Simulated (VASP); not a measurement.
Wanted: the native input for a VASP 6.6.1 run.

```
Task                   : single point
Functional             : PBE
Potentials or basis    : VASP PAW PBE potentials, release 64 (Sn_d, Se)
Cutoff                 : 500 eV
k mesh                 : 6 × 6 × 4
Occupations            : gaussian, width 0.01 eV
Spin                   : no spin polarisation
Dipole correction      : no
Further INCAR settings : ALGO = Normal; EDIFF = 1e-06; NBANDS = 20
```

The structure of SnSe2 lies in POSCAR:

```
SnSe2
1.0
    3.8251493193      0.0000000000      0.0000000000
   -1.9125746596      3.3126764838      0.0000000000
    0.0000000000      0.0000000000      6.2270792392
Sn Se
1 2
Direct
    0.0000000000      0.0000000000      0.0000000000
    0.3333333333      0.6666666667      0.2530782152
    0.6666666667      0.3333333333      0.7469217848
```

These files were run (other wordings do the same):

INCAR

```
ALGO = Normal
EDIFF = 1E-6
ENCUT = 500
GGA = PE
GGA_COMPAT = False
ISIF = 2
ISMEAR = 0
LASPH = True
LCHARG = False
LREAL = False
LWAVE = False
NBANDS = 20
NELM = 120
PREC = Accurate
SIGMA = 0.01
```

KPOINTS

```
k-points
0
Gamma
  6 6 4
```

Potentials or basis: VASP PAW PBE potentials, release 64 (Sn_d, Se).

The run is started by

```console
$ cat potpaw_PBE.64/Sn_d/POTCAR potpaw_PBE.64/Se/POTCAR > POTCAR
$ mpirun -np 1 vasp_std > vasp.out
```

It gave:

The pressure is 3.0 GPa. The largest force is 0.262 eV/Å. The band gap on the k mesh is 0.79 eV (least direct gap 1.12 eV).

Caveat: the cell stands under pressure; semilocal functionals underestimate gaps, and a narrow one can read as zero; spin-orbit coupling is left out, which moves the levels of the heavy elements; this functional lacks dispersion, which binds layers or chains, so the pressure and a relaxed spacing across them are unreliable.

It took 44 s on 1 thread of Intel Xeon 8481C (shared host), peak memory 0.2 GiB.
